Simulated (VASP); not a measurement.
# MnRhCl (P4/nmm) in VASP: single point with PBE

Aim: the single point of MnRhCl with PBE.

Program: VASP 6.6.1. These are calculated values, not measurements. Logs are shortened: lines on timing, memory, paths and dates and some standing lists are left out, and cuts for length are marked.

## Step 1: The cell of the first run

Symmetry: P4/nmm, No. 129, tetragonal system. The conventional cell has a = 4.005 Å, b = 4.005 Å, c = 6.597 Å, α = 90.00°, β = 90.00°, γ = 90.00°. Within 4.1 Å of Cl (site symmetry 4mm) lie 6 Mn at 2.93 to 3.67 Å and 4 Rh at 3.04 Å and 8 Cl at 3.47 to 4.01 Å. Within 3.2 Å of Mn (site symmetry 4mm) lie 4 Rh at 2.43 Å and 5 Cl at 2.93 to 2.98 Å. Within 3.2 Å of Rh (site symmetry -4m2) lie 4 Mn at 2.43 Å and 4 Rh at 2.83 Å and 4 Cl at 3.04 Å.

## Step 2: Single point, PBE

The input, INCAR:

```
SYSTEM = MnRhCl
PREC     = Accurate       ! precision mode
ENCUT    = 500            ! plane-wave cutoff, eV
EDIFF    = 1E-6           ! SCF threshold, eV
ISMEAR   = -1             ! smearing method
SIGMA    = 0.1            ! smearing width, eV
LREAL    = .False.        ! projectors in reciprocal space
LASPH    = .True.         ! aspherical terms in the spheres
NELM     = 120            ! most SCF steps
ALGO     = Normal         ! electronic algorithm
ISIF     = 2              ! what is computed and relaxed
LWAVE    = .False.        ! write WAVECAR
LCHARG   = .False.        ! write CHGCAR
GGA      = PE             ! functional
NBANDS   = 44             ! bands
GGA_COMPAT= .False.
```

The input, KPOINTS:

```
regular mesh
0
Gamma
  5 5 3
  0 0 0
```

The input, POSCAR:

```
MnRhCl
1.0
    4.0050990000      0.0000000000      0.0000000000
    0.0000000000      4.0050990000      0.0000000000
    0.0000000000      0.0000000000      6.5973840000
Cl Mn Rh
2 2 2
Direct
    0.2500000000      0.2500000000      0.6526000000
    0.7500000000      0.7500000000      0.3474000000
    0.2500000000      0.2500000000      0.2091000000
    0.7500000000      0.7500000000      0.7909000000
    0.7500000000      0.2500000000      0.0000000000
    0.2500000000      0.7500000000      0.0000000000
```

Potentials or basis: VASP PAW PBE potentials, release 64 (Cl, Mn_pv, Rh_pv).

The run is started by

```console
$ cat potpaw_PBE.64/Cl/POTCAR potpaw_PBE.64/Mn_pv/POTCAR potpaw_PBE.64/Rh_pv/POTCAR > POTCAR
$ mpirun -np 1 vasp_std > vasp.out
```

OUTCAR:

```text
SYSTEM = MnRhCl
   PREC = Accurate
   ENCUT = 500
   EDIFF = 1E-6
   ISMEAR = -1
   LREAL = .False.
   LASPH = .True.
   NELM = 120
   ISIF = 2
   GGA = PE

 ion  position               nearest neighbor table
   1  0.250  0.250  0.653-
   2  0.750  0.750  0.347-
   3  0.250  0.250  0.209-   5 2.43   6 2.43   6 2.43   5 2.43
   4  0.750  0.750  0.791-   5 2.43   6 2.43   5 2.43   6 2.43
   5  0.750  0.250  0.000-   3 2.43   4 2.43   4 2.43   3 2.43   6 2.83   6 2.83   6 2.83   6 2.83

   6  0.250  0.750  0.000-   3 2.43   4 2.43   3 2.43   4 2.43   5 2.83   5 2.83   5 2.83   5 2.83

  LATTYP: Found a simple tetragonal cell.
 ALAT       =     4.0050990000
 C/A-ratio  =     1.6472461729

  Lattice vectors:

 A1 = (   4.0050990000,   0.0000000000,   0.0000000000)
 A2 = (   0.0000000000,   4.0050990000,   0.0000000000)
 A3 = (   0.0000000000,   0.0000000000,   6.5973840000)

Analysis of symmetry for initial positions (statically):
=====================================================================
 Subroutine PRICEL returns:
 Original cell was already a primitive cell.

 Routine SETGRP: Setting up the symmetry group for a
 simple tetragonal supercell.

 Subroutine GETGRP returns: Found 16 space group operations
 (whereof  4 operations were pure point group operations)
 out of a pool of 16 trial point group operations.

The static configuration has the point symmetry C_2h.
 The point group associated with its full space group is D_4h.

Analysis of symmetry for dynamics (positions and initial velocities):
=====================================================================
 Subroutine PRICEL returns:
 Original cell was already a primitive cell.

 Routine SETGRP: Setting up the symmetry group for a
 simple tetragonal supercell.

 Subroutine GETGRP returns: Found 16 space group operations
 (whereof  4 operations were pure point group operations)
 out of a pool of 16 trial point group operations.

The dynamic configuration has the point symmetry C_2h.
 The point group associated with its full space group is D_4h.

 Subroutine INISYM returns: Found 16 space group operations
 (whereof  4 operations are pure point group operations),
 and found     1 'primitive' translations

----------------------------------------------------------------------------------------

                                     Primitive cell

  volume of cell :     105.8274

  direct lattice vectors                    reciprocal lattice vectors
     4.005099000  0.000000000  0.000000000     0.249681718  0.000000000  0.000000000
     0.000000000  4.005099000  0.000000000     0.000000000  0.249681718  0.000000000
     0.000000000  0.000000000  6.597384000     0.000000000  0.000000000  0.151575230

  length of vectors
     4.005099000  4.005099000  6.597384000     0.249681718  0.249681718  0.151575230

  position of ions in fractional coordinates (direct lattice)
     0.250000000  0.250000000  0.652600000
     0.750000000  0.750000000  0.347400000
     0.250000000  0.250000000  0.209100000
     0.750000000  0.750000000  0.790900000
     0.750000000  0.250000000  0.000000000
     0.250000000  0.750000000  0.000000000

  ion indices of the primitive-cell ions
   primitive index   ion index
                 1           1
                 2           2
                 3           3
                 4           4
                 5           5
                 6           6

----------------------------------------------------------------------------------------

 KPOINTS: regular mesh

Automatic generation of k-mesh.
 Grid dimensions read from file:
 generate k-points for:    5    5    3

 Generating k-lattice:

  Cartesian coordinates                     Fractional coordinates (reciprocal lattice)
     0.049936344  0.000000000  0.000000000     0.200000000  0.000000000  0.000000000
     0.000000000  0.049936344  0.000000000     0.000000000  0.200000000  0.000000000
     0.000000000  0.000000000  0.050525077     0.000000000  0.000000000  0.333333333

  Length of vectors
     0.049936344  0.049936344  0.050525077

  Shift w.r.t. Gamma in fractional coordinates (k-lattice)
     0.000000000  0.000000000  0.000000000

 Subroutine IBZKPT returns following result:
 ===========================================

 Found     12 irreducible k-points:

 Following reciprocal coordinates:
            Coordinates               Weight
  0.000000  0.000000  0.000000      1.000000
  0.200000  0.000000  0.000000      4.000000
  0.400000  0.000000  0.000000      4.000000
  0.200000  0.200000  0.000000      4.000000
  0.400000  0.200000  0.000000      8.000000
  0.400000  0.400000  0.000000      4.000000
  0.000000  0.000000  0.333333      2.000000
  0.200000  0.000000  0.333333      8.000000
  0.400000  0.000000  0.333333      8.000000
  0.200000  0.200000  0.333333      8.000000
  0.400000  0.200000  0.333333     16.000000
  0.400000  0.400000  0.333333      8.000000
   k-points           NKPTS =     12   k-points in BZ     NKDIM =     12   number of bands    NBANDS=     44
   number of dos      NEDOS =    301   number of ions     NIONS =      6
   total plane-waves  NPLWV =  43200
   dimension x,y,z NGX =    30 NGY =   30 NGZ =   48
   dimension x,y,z NGXF=    60 NGYF=   60 NGZF=   96
   ions per type =               2   2   2
   NGX,Y,Z   is equivalent  to a cutoff of  12.45, 12.45, 12.10 a.u.
   NGXF,Y,Z  is equivalent  to a cutoff of  24.91, 24.91, 24.19 a.u.
 SYSTEM =  MnRhCl
   PREC   = accura    normal or accurate (medium, high low for compatibility)
   ISTART =      0    job   : 0-new  1-cont  2-samecut
   ICHARG =      2    charge: 1-file 2-atom 10-const
   ISPIN  =      1    spin polarized calculation?
   LNONCOLLINEAR =      F non collinear calculations
   LSORBIT =      F    spin-orbit coupling
   LASPH  =      T    aspherical Exc in radial PAW
   ENCUT  =  500.0 eV  36.75 Ry    6.06 a.u.   7.30  7.30 12.03*2*pi/ulx,y,z
   NELM   =    120;   NELMIN=  2; NELMDL= -5     # of ELM steps
   EDIFF  = 0.1E-05   stopping-criterion for ELM
   LREAL  =      F    real-space projection
   EDIFFG = 0.1E-04   stopping-criterion for IOM
   NSW    =      0    number of steps for IOM
   IBRION =     -1    ionic relax: 0-MD 1-quasi-New 2-CG
   NFREE  =      0    steps in history (QN), initial steepest desc. (CG)
   ISIF   =      2    stress and relaxation
   ISYM   =      2    0-nonsym 1-usesym 2-fastsym
   POTIM  = 0.5000    time-step for ionic-motion
   TEBEG  =    0.0;   TEEND  =   0.0 temperature during run
   PSTRESS=    0.0 pullay stress
   NELECT =      70.0000    total number of electrons
   NUPDOWN=      -1.0000    fix difference up-down
   EMIN   =  10.00;   EMAX   =-10.00  energy-range for DOS
   EFERMI =   0.00;   METHOD = LEGACY
   ISMEAR =    -1;   SIGMA  =   0.10  broadening in eV -4-tet -1-fermi 0-gaus
   EFERMI_NEDOS =   21; number of points for ismear=-14 and -15
   IALGO  =     38    algorithm
   IMIX   =      4    mixing-type and parameters
     AMIX     =   0.40;   BMIX     =  1.00
     AMIX_MAG =   1.60;   BMIX_MAG =  1.00
  volume/ion in A,a.u.               =      17.64       119.03
  Fermi-wavevector in a.u.,A,eV,Ry     =   1.426400  2.695506 27.682656  2.034618
  Thomas-Fermi vector in A             =   2.546681
   LORBIT       =      0    0 simple, 1 ext, 2 COOP (PROOUT), +10 PAW based schemes
   GGA     = PE    functional components
   LHFCALC =     F    Hartree Fock is set to
   AEXX    =    0.0000 exact exchange contribution
   IVDW    =     0    specifies the selected vdW correction
   LEPSILON=     F    determine dielectric tensor
   LRPA    =     F    only Hartree local field effects (RPA)
 non-spin polarized calculation
  energy-cutoff  :      500.00
  volume of cell :      105.83
 maximum number of plane-waves:      2716
 NGX is ok and might be reduce to    30

 number of electron      70.0000027 magnetization

 Free energy of the ion-electron system (eV)
  ---------------------------------------------------
  ext. energy  EPLUGINS =         0.00000000
  ---------------------------------------------------
  free energy    TOTEN  =       -32.79718537 eV

  energy without entropy =      -32.31937002  energy(sigma->0) =      -32.55827769

 E-fermi :   6.5734     XC(G=0): -11.0922

 val. band max:        6.5680745480   @ k =   0.2000   0.2000   0.3333
 cond. band min:       6.5815548899   @ k =   0.0000   0.0000   0.3333
 fundamental gap:      0.0134803418
 Fermi energy:         6.5733910122

 k-point     1 :       0.0000    0.0000    0.0000
  band No.  band energies     occupation
      1     -41.6052      2.00000
      2     -41.6052      2.00000
      3     -41.5793      2.00000
      4     -41.5793      2.00000
      5     -41.5477      2.00000
      6     -41.5296      2.00000
[... 36 lines left out ...]
     43      11.8154      0.00000
     44      11.8357      0.00000

 k-point     2 :       0.2000    0.0000    0.0000
  band No.  band energies     occupation
      1     -41.6021      2.00000
      2     -41.5987      2.00000
      3     -41.5812      2.00000
      4     -41.5802      2.00000
      5     -41.5513      2.00000
      6     -41.5342      2.00000
[... 36 lines left out ...]
     43      10.5104      0.00000
     44      12.1917      0.00000

 k-point     3 :       0.4000    0.0000    0.0000
  band No.  band energies     occupation
      1     -41.5947      2.00000
      2     -41.5868      2.00000
      3     -41.5841      2.00000
      4     -41.5799      2.00000
      5     -41.5569      2.00000
      6     -41.5477      2.00000
[... 412 lines left out ...]
     43      10.3132      0.00000
     44      11.4196      0.00000

 k-point    12 :       0.4000    0.4000    0.3333
  band No.  band energies     occupation
      1     -41.5991      2.00000
      2     -41.5950      2.00000
      3     -41.5766      2.00000
      4     -41.5713      2.00000
      5     -41.5632      2.00000
      6     -41.5553      2.00000
[... 36 lines left out ...]
     43      10.5609      0.00000
     44      10.5814      0.00000

------------------------ aborting loop because EDIFF is reached ----------------------------------------

  FORCE on cell =-STRESS in cart. coord.  units (eV):
  Direction    XX          YY          ZZ          XY          YZ          ZX
  --------------------------------------------------------------------------------------
  -------------------------------------------------------------------------------------
  Total       -3.1215937     -3.1215937     -0.9976703     -0.0000000      0.0000000      0.0000000
  in kB      -47.2594519    -47.2594519    -15.1042561     -0.0000000      0.0000000      0.0000000
  external PRESSURE =     -36.5410533 kB  Pullay stress =       0.0000000 kB

 VOLUME and BASIS-vectors are now :
 -----------------------------------------------------------------------------
  energy-cutoff  :      500.00
  volume of cell :      105.83
      direct lattice vectors                 reciprocal lattice vectors
     4.005099000  0.000000000  0.000000000     0.249681718  0.000000000  0.000000000
     0.000000000  4.005099000  0.000000000     0.000000000  0.249681718  0.000000000
     0.000000000  0.000000000  6.597384000     0.000000000  0.000000000  0.151575230

 POSITION                                       TOTAL-FORCE (eV/Angst)
 -----------------------------------------------------------------------------------
      1.00127      1.00127      4.30545         0.000000      0.000000     -1.061685
      3.00382      3.00382      2.29193         0.000000      0.000000      1.061685
      1.00127      1.00127      1.37951        -0.000000      0.000000     -0.136516
      3.00382      3.00382      5.21787         0.000000     -0.000000      0.136516
      3.00382      1.00127      0.00000         0.000000     -0.000000      0.000000
      1.00127      3.00382      0.00000        -0.000000      0.000000      0.000000
 -----------------------------------------------------------------------------------
    total drift:                                0.000000      0.000000     -0.000000

  FREE ENERGIE OF THE ION-ELECTRON SYSTEM (eV)
  ---------------------------------------------------
  free  energy   TOTEN  =       -32.7971853734 eV

  energy  without entropy=      -32.3193700161  energy(sigma->0) =      -32.55827769
```

Wall time 72 s (1 thread of Intel Xeon 8481C, shared host); peak memory 0.21 GiB.

Results:

```
Free energy            : -32.7972 eV
Pressure               : -3.7 GPa
Largest force          : 1.062 eV/Å
Band gap on the k mesh : zero (bands 35 and 36 overlap by 0.11 eV)
```

Forces on the atoms (eV/Å):
```
Cl   0.000  0.000 -1.062
Cl   0.000  0.000  1.062
Mn   0.000  0.000 -0.137
Mn   0.000  0.000  0.137
Rh   0.000  0.000  0.000
Rh   0.000  0.000  0.000
```

Stress tensor (GPa, compression positive):
```
-4.73  0.00  0.00
 0.00 -4.73  0.00
 0.00  0.00 -1.51
```

Caveat: the cell stands under tension; the run has no spin polarisation; forces of over 1 eV/Å act on the atoms, so gaps and moduli don't describe the material at rest. Spin polarisation is off, so any magnetic state and its effect on volume and gap are missing.
